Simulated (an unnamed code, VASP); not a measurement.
# Two plane-wave programs on BP

```xyz
2
Lattice="0.0000 2.2453 2.2453 2.2453 0.0000 2.2453 2.2453 2.2453 0.0000" Properties=species:S:1:pos:R:3 pbc="T T T"
B     0.0000    0.0000    0.0000
P     3.3680    3.3680    3.3680
```

Alike in both runs: task single point; functional LDA; k mesh 10 × 10 × 10; occupations gaussian, width 0.02 eV; no spin polarisation.

|  | VASP | unnamed code |
| --- | --- | --- |
| version | VASP 6.6.1 | unnamed code |
| potentials or method | VASP PAW LDA potentials, release 64 (B, P), cutoff 500 eV | scalar-relativistic, plane waves, PAW |
| valence electrons in the cell | 8 | 8 |

VASP gave:

```
gap on the k mesh at the Fermi level (eV) : 1.15
least direct gap on the mesh (eV)         : 3.43
pressure (GPa)                            : -0.1
```

Task: What did the unnamed code give for the same quantities?

Result: gap on the k mesh at the Fermi level (eV): 1.15; least direct gap on the mesh (eV): 3.43; pressure (GPa): 0.0.

LDA's correlation is that of Perdew and Zunger in VASP and of Perdew and Wang (1992) in the unnamed code.

Cost of the runs:

|  | VASP | unnamed code |
| --- | --- | --- |
| wall time | not given | 1 s |
| run on | 1 core | 2 threads |
| processor | Intel Xeon 6975P-C | Intel Xeon Platinum 8488C (Sapphire Rapids) |
| launch command | `mpirun -np 1 vasp_std > vasp.out` | `dft run input.yaml --threads 2 --pin off --max-ram 5120MiB --backend cpu --events-out ev --progress --plain --runs-dir out` |

Each run was timed once on a host shared with other jobs, which can slow it. A run may also have computed things that aren't shown. The unnamed code was a development build.
